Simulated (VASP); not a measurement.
Wanted: the native input for a VASP 6.6.1 run.

```
Task                   : single point
Functional             : PBE
Potentials or basis    : VASP PAW PBE potentials, release 64 (Na_pv, C)
Cutoff                 : 600 eV
k mesh                 : 6 × 6 × 6
Occupations            : gaussian, width 0.1 eV
Spin                   : no spin polarisation
Dipole correction      : no
Further INCAR settings : ALGO = Normal; EDIFF = 1e-06; NBANDS = 21
```

The structure of Na2C3 lies in POSCAR:

```
Na2C3
1.0
    3.3724506600      1.9470853000      2.6867492300
   -3.3724506600      1.9470853000      2.6867492300
    0.0000000000     -3.8941705900      2.6867492300
Na C
2 3
Direct
    0.8187567600      0.8187567600      0.8187567600
    0.1812432400      0.1812432400      0.1812432400
    0.0000000000      0.5000000000      0.0000000000
    0.0000000000      0.0000000000      0.5000000000
    0.5000000000      0.0000000000      0.0000000000
```

The cell was generated, and may not be a known phase.

One way to write it, as run:

INCAR

```
PREC = Accurate ; ENCUT = 600
EDIFF = 1E-6 ; ISMEAR = 0
SIGMA = 0.1 ; LREAL = F
LASPH = T ; NELM = 120
ALGO = Normal ; ISIF = 2
LWAVE = F ; LCHARG = T
GGA = PE ; LELF = T
LVHAR = T ; NBANDS = 21
GGA_COMPAT = F
```

KPOINTS

```
Automatic mesh
0
Gamma
  6 6 6
```

Potentials or basis: VASP PAW PBE potentials, release 64 (Na_pv, C).

The run is started by

```sh
$ cat potpaw_PBE.64/Na_pv/POTCAR potpaw_PBE.64/C/POTCAR > POTCAR
$ mpirun -np 1 vasp_std > vasp.out
```

Results of the run:

```
Pressure               : 13.8 GPa
Largest force          : 1.125 eV/Å
Band gap on the k mesh : zero (bands 13 and 14 overlap by 0.78 eV)
```

Caveat: the stress differs along the axes, from -9 to 25 GPa; forces of over 1 eV/Å act on the atoms, so gaps and moduli don't describe the material at rest.

Wall time 70 s on 1 thread of Intel Xeon 8481C (shared host), peak memory 0.26 GiB.
